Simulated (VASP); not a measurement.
Input of a VASP 6.6.1 run:

The input INCAR:

```
PREC = Accurate ; ENCUT = 520
EDIFF = 1E-8 ; ISMEAR = -1
SIGMA = 0.05 ; LREAL = F
LASPH = T ; NELM = 150
ALGO = Normal ; ISIF = 2
LWAVE = F ; LCHARG = F
ISPIN = 2 ; MAGMOM = 7
LORBIT = 11 ; LMAXMIX = 6
GGA = PE ; LEFG = T
NBANDS = 18
```

KPOINTS

```
Automatic mesh
0
Gamma
  14 14 14
```

Contents of POSCAR:

```
Eu
1.0
   -2.1624327475      2.1624327475      2.1624327475
    2.1624327475     -2.1624327475      2.1624327475
    2.1624327475      2.1624327475     -2.1624327475
Eu
1
Direct
    0.0000000000      0.0000000000      0.0000000000
```

Potentials or basis: VASP PAW PBE potentials, release 64 (Eu).

Command:

```bash
$ cat potpaw_PBE.64/Eu/POTCAR > POTCAR
$ mpirun -np 1 vasp_std > vasp.out
```

What does it give for the net moment?

7.24 μB per cell.

Estimate the site moments.

Eu +6.66 μB.

What does it give for the pressure?

0.3 GPa.

Caveat: without QUAD_EFG the Cq values of the log hold for a quadrupole moment of 1 mb, not for the nuclei. The state reached can hang on the start; a lower one may exist.

Timing: a run of the VASP calculation behind this took 2.4 min of wall time on one MPI rank of Intel Xeon Platinum 8488C (Sapphire Rapids). The host was shared with other jobs, which can slow a run.
